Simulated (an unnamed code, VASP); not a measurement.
**Two plane-wave programs on Nb16N**

```
Nb N
1.0
     6.60000    0.00000    0.00000
     0.00000    6.60000    0.00000
     0.00000    0.00000    6.60000
Nb N
16 1
Direct
  0.00022 0.00705 0.04437
  0.50020 0.00706 0.00146
  0.00019 0.50707 0.00148
  0.00018 0.00706 0.45600
  0.25867 0.26552 0.25020
  0.50023 0.50712 0.99656
  0.50019 0.00705 0.49894
  0.74179 0.26549 0.25019
  0.00019 0.50708 0.49892
  0.25861 0.74866 0.25020
  0.24471 0.25159 0.75019
  0.50023 0.50711 0.50384
  0.74173 0.74868 0.25019
  0.75584 0.25147 0.75020
  0.24455 0.76261 0.75019
  0.75578 0.76267 0.75020
  0.00023 0.00722 0.75019
```

Alike in both runs: functional PBE; k mesh 3 × 3 × 3; occupations gaussian, width 0.15 eV; no spin polarisation.

The unnamed code relaxed the structure, and its values are those at the end. VASP's run is a single point on that final structure, the one shown.

```csv
,VASP,unnamed code
version,VASP 6.6.1,unnamed code
potentials or method,"VASP PAW PBE potentials, release 64 (Nb_sv, N)","scalar-relativistic, plane waves, PAW"
plane-wave cutoff (eV),520,420
valence electrons in the cell,213,213
```

The unnamed code gave:

| Quantity | Value |
| --- | --- |
| rms of the force components (eV/Å) | 0.006 |

Task: Which values does VASP return?

Result: rms of the force components (eV/Å): 0.009.

Time and hardware:

|  | unnamed code | VASP |
| --- | --- | --- |
| wall time | 56 s | not given |
| run on | 4 threads | 1 core |
| processor | Intel Xeon Platinum 8488C (Sapphire Rapids) | AMD EPYC 7R13 (Zen 3) |
| launch command | `dft run input.yaml --threads 4 --pin off --max-ram 10240MiB --backend cpu --events-out ev --progress --plain --runs-dir out` | `mpirun -np 1 vasp_std > vasp.out` |

Each run was timed once on a shared host, so it is rough. The unnamed code's time covers its whole relaxation, of 9 steps. The unnamed code was a development build.
